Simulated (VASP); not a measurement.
# BP in VASP: single point with r2SCAN+rVV10

Aim: the single point of BP with r2SCAN+rVV10.

Program: VASP 6.6.1. These are calculated values, not measurements. Logs are shortened: lines on timing, memory, paths and dates and some standing lists are left out, and cuts for length are marked.

**1. The cell of the first run**

The cell holds a slab with vacuum, 2 atoms: a = 3.218 Å, b = 3.218 Å, c = 21.400 Å, α = 90.00°, β = 90.00°, γ = 120.00°.

**2. Single point, r2SCAN+rVV10**

Input file POSCAR:

```
BP
1.0
    3.2175800203      0.0000000000      0.0000000000
   -1.6087900101      2.7865060363      0.0000000000
    0.0000000000      0.0000000000     21.4000000000
B P
1 1
Direct
    0.3333333333      0.6666666667      0.6673634016
    0.6666666667      0.3333333333      0.6674057617
```

Input file INCAR.step1:

```
SYSTEM = BP
  PREC = Accurate
  ENCUT = 460
  ISMEAR = 0
  SIGMA = 0.04
  LREAL = .FALSE.
  LASPH = .TRUE.
  NELM = 120
  LDIPOL = .TRUE.
  IDIPOL = 3
  DIPOL = 0.5 0.5 0.667
  NBANDS = 11
  GGA = PE
  ALGO = Normal
  EDIFF = 1E-5
  LWAVE = .TRUE.
  LCHARG = .FALSE.
  GGA_COMPAT = .FALSE.
  NELMDL = -8
```

Input file INCAR.step2:

```
SYSTEM = BP
  PREC = Accurate
  ENCUT = 460
  EDIFF = 1E-6
  ISMEAR = 0
  SIGMA = 0.04
  LREAL = .FALSE.
  LASPH = .TRUE.
  NELM = 120
  ALGO = Normal
  ISIF = 2
  LWAVE = .FALSE.
  LCHARG = .TRUE.
  LDIPOL = .TRUE.
  IDIPOL = 3
  DIPOL = 0.5 0.5 0.667
  METAGGA = R2SCAN
  LMIXTAU = .TRUE.
  LUSE_VDW = .TRUE.
  IVDW_NL = 2
  BPARAM = 11.95
  CPARAM = 0.0093
  LELF = .TRUE.
  LVHAR = .TRUE.
  LVACPOTAV = .TRUE.
  NBANDS = 11
  ISTART = 1
  GGA_COMPAT = .FALSE.
```

Input file KPOINTS:

```
regular mesh
0
G
  12 12 1
  0 0 0
```

Potentials or basis: VASP PAW PBE potentials, release 64 (B, P).

Launch:

```
cat potpaw_PBE.64/B/POTCAR potpaw_PBE.64/P/POTCAR > POTCAR
cp INCAR.step1 INCAR
mpirun -np 1 vasp_std > vasp.out
cp INCAR.step2 INCAR
mpirun -np 1 vasp_std > vasp.out
```

OUTCAR:

```text
SYSTEM = BP
   PREC = Accurate
   ENCUT = 460
   EDIFF = 1E-6
   ISMEAR = 0
   LREAL = .FALSE.
   LASPH = .TRUE.
   NELM = 120
   ISIF = 2
   METAGGA = R2SCAN
   IVDW_NL = 2
   BPARAM = 11.95
   ISTART = 1

 ion  position               nearest neighbor table
   1  0.333  0.667  0.667-   2 1.86   2 1.86   2 1.86
   2  0.667  0.333  0.667-   1 1.86   1 1.86   1 1.86

  LATTYP: Found a hexagonal cell.
 ALAT       =     3.2175800203
 C/A-ratio  =     6.6509612395

  Lattice vectors:

 A1 = (   3.2175800203,   0.0000000000,   0.0000000000)
 A2 = (  -1.6087900101,   2.7865060363,   0.0000000000)
 A3 = (   0.0000000000,   0.0000000000,  21.4000000000)

Analysis of symmetry for initial positions (statically):
=====================================================================
 Subroutine PRICEL returns:
 Original cell was already a primitive cell.

 Routine SETGRP: Setting up the symmetry group for a
 hexagonal supercell.

 Subroutine GETGRP returns: Found  6 space group operations
 (whereof  6 operations were pure point group operations)
 out of a pool of 24 trial point group operations.

The static configuration has the point symmetry C_3v.

Analysis of symmetry for dynamics (positions and initial velocities):
=====================================================================
 Subroutine PRICEL returns:
 Original cell was already a primitive cell.

 Routine SETGRP: Setting up the symmetry group for a
 hexagonal supercell.

 Subroutine GETGRP returns: Found  6 space group operations
 (whereof  6 operations were pure point group operations)
 out of a pool of 24 trial point group operations.

The dynamic configuration has the point symmetry C_3v.

 Subroutine INISYM returns: Found  6 space group operations
 (whereof  6 operations are pure point group operations),
 and found     1 'primitive' translations

----------------------------------------------------------------------------------------

                                     Primitive cell

  volume of cell :     191.8683

  direct lattice vectors                    reciprocal lattice vectors
     3.217580020  0.000000000  0.000000000     0.310792581  0.179436180  0.000000000
    -1.608790010  2.786506036  0.000000000     0.000000000  0.358872361  0.000000000
     0.000000000  0.000000000 21.400000000     0.000000000  0.000000000  0.046728972

  length of vectors
     3.217580020  3.217580020 21.400000000     0.358872361  0.358872361  0.046728972

  position of ions in fractional coordinates (direct lattice)
     0.333333333  0.666666667  0.667363402
[... 85 lines left out ...]
   EMIN   =  10.00;   EMAX   =-10.00  energy-range for DOS
   EFERMI =   0.00;   METHOD = LEGACY
   ISMEAR =     0;   SIGMA  =   0.04  broadening in eV -4-tet -1-fermi 0-gaus
   EFERMI_NEDOS =   21; number of points for ismear=-14 and -15
   IALGO  =     38    algorithm
   IMIX   =      4    mixing-type and parameters
     AMIX     =   0.40;   BMIX     =  1.00
     AMIX_MAG =   1.60;   BMIX_MAG =  1.00
  volume/ion in A,a.u.               =      95.93       647.40
  Fermi-wavevector in a.u.,A,eV,Ry     =   0.567680  1.072760  4.384625  0.322261
  Thomas-Fermi vector in A             =   1.606593
   LORBIT       =      0    0 simple, 1 ext, 2 COOP (PROOUT), +10 PAW based schemes
   METAGGA = R2SCAN    functional components
   LHFCALC =     F    Hartree Fock is set to
   AEXX    =    0.0000 exact exchange contribution
   IVDW_NL    =     2    kernel type
   BPARAM     =11.9500
   IVDW    =     0    specifies the selected vdW correction
   LEPSILON=     F    determine dielectric tensor
   LRPA    =     F    only Hartree local field effects (RPA)
 non-spin polarized calculation
 Gauss-broadening in eV      SIGMA  =   0.04
  energy-cutoff  :      460.00
  volume of cell :      191.87
 maximum number of plane-waves:      4335
 NGX is ok and might be reduce to    24
   NGX = 11   NGY = 11   NGZ = 75

 number of electron       8.0000000 magnetization

 dipolmoment           0.000000      0.000000     -0.000004 electrons x Angstroem

 Free energy of the ion-electron system (eV)
  ---------------------------------------------------
  ext. energy  EPLUGINS =         0.00000000
  ---------------------------------------------------
  free energy    TOTEN  =       -16.21150124 eV

  energy without entropy =      -16.21150124  energy(sigma->0) =      -16.21150124

 E-fermi :  -3.5675     XC(G=0):  -1.9663

 val. band max:       -3.7745048864   @ k =   0.3333   0.3333   0.0000
 cond. band min:      -2.6601491677   @ k =   0.3333   0.3333   0.0000
 fundamental gap:      1.1143557187
 Fermi energy:        -3.5675333344

 k-point     1 :       0.0000    0.0000    0.0000
  band No.  band energies     occupation
      1     -18.1531      2.00000
      2      -8.1080      2.00000
      3      -5.5237      2.00000
      4      -5.5237      2.00000
      5       0.3703      0.00000
      6       1.2051      0.00000
      7       1.2051      0.00000
      8       1.5389      0.00000
      9       1.7042      0.00000
     10       2.3271      0.00000
     11       2.6449      0.00000
[... 239 lines left out ...]
 k-point    19 :       0.3333    0.3333    0.0000
  band No.  band energies     occupation
      1     -14.4818      2.00000
      2     -12.1897      2.00000
      3     -10.2994      2.00000
      4      -3.7745      2.00000
      5      -2.6601      0.00000
      6       3.0052      0.00000
      7       4.0212      0.00000
      8       5.2293      0.00000
      9       6.4795      0.00000
     10       7.4362      0.00000
     11       7.5956      0.00000

------------------------ aborting loop because EDIFF is reached ----------------------------------------

  FORCE on cell =-STRESS in cart. coord.  units (eV):
  Direction    XX          YY          ZZ          XY          YZ          ZX
  --------------------------------------------------------------------------------------
  -------------------------------------------------------------------------------------
  Total       -0.6034432     -0.6034432     -0.0095903     -0.0000000      0.0000000      0.0000000
  in kB       -5.0389944     -5.0389944     -0.0800828     -0.0000000      0.0000000      0.0000000
  external PRESSURE =      -3.3860239 kB  Pullay stress =       0.0000000 kB

 VOLUME and BASIS-vectors are now :
 -----------------------------------------------------------------------------
  energy-cutoff  :      460.00
  volume of cell :      191.87
      direct lattice vectors                 reciprocal lattice vectors
     3.217580020  0.000000000  0.000000000     0.310792581  0.179436180  0.000000000
    -1.608790010  2.786506036  0.000000000     0.000000000  0.358872361  0.000000000
     0.000000000  0.000000000 21.400000000     0.000000000  0.000000000  0.046728972

 POSITION                                       TOTAL-FORCE (eV/Angst)
 -----------------------------------------------------------------------------------
     -0.00000      1.85767     14.28158        -0.000000      0.000000      0.002558
      1.60879      0.92884     14.28248         0.000000     -0.000000     -0.002558
 -----------------------------------------------------------------------------------
    total drift:                               -0.000000      0.000000      0.000174

  FREE ENERGIE OF THE ION-ELECTRON SYSTEM (eV)
  ---------------------------------------------------
  free  energy   TOTEN  =       -16.2115012364 eV

  energy  without entropy=      -16.2115012364  energy(sigma->0) =      -16.21150124

 vacuum level on the upper side and lower side of the slab         1.511         1.511
```

OSZICAR.step1:

```text
N       E                     dE             d eps       ncg     rms          rms(c)
DAV:   1     0.445827529384E+02    0.44583E+02   -0.23672E+03   418   0.425E+02
DAV:   2    -0.823279223070E+01   -0.52816E+02   -0.45561E+02   600   0.893E+01
DAV:   3    -0.129301889939E+02   -0.46974E+01   -0.46820E+01   529   0.339E+01
[... 13 lines left out ...]
DAV:  17    -0.121704136896E+02   -0.12036E-03   -0.65317E-06   570   0.114E-02    0.113E-02
DAV:  18    -0.121708489170E+02   -0.43523E-03   -0.54557E-05   495   0.226E-02    0.427E-03
DAV:  19    -0.121708809767E+02   -0.32060E-04   -0.23163E-06   553   0.588E-03    0.281E-03
DAV:  20    -0.121709146839E+02   -0.33707E-04   -0.25142E-06   491   0.479E-03    0.544E-04
DAV:  21    -0.121709224626E+02   -0.77787E-05   -0.32162E-07   526   0.169E-03
   1 F= -.12170922E+02 E0= -.12170922E+02  d E =-.324325E-17
```

It took 9.8 min on 1 thread of Intel Xeon 8481C, shared host; peak memory 0.62 GiB.

Results:

* Free energy: -16.2115 eV
* Band gap on the k mesh: 1.11 eV

Forces on the atoms (eV/Å):
```
B    0.000  0.000  0.003
P    0.000  0.000 -0.003
```

Levels at points of the mesh, in eV from the valence-band top:
```csv
k point,band 2,band 3,band 4,band 5,band 6,band 7
"(0.00, 0.00, 0.00)",-4.33,-1.75,-1.75,4.14,4.98,4.98
"(0.50, 0.00, 0.00)",-8.78,-3.83,-1.07,1.68,3.14,8.36
```

Caveat: the PAW data sets were made with another functional, which shifts forces and pressure a little.
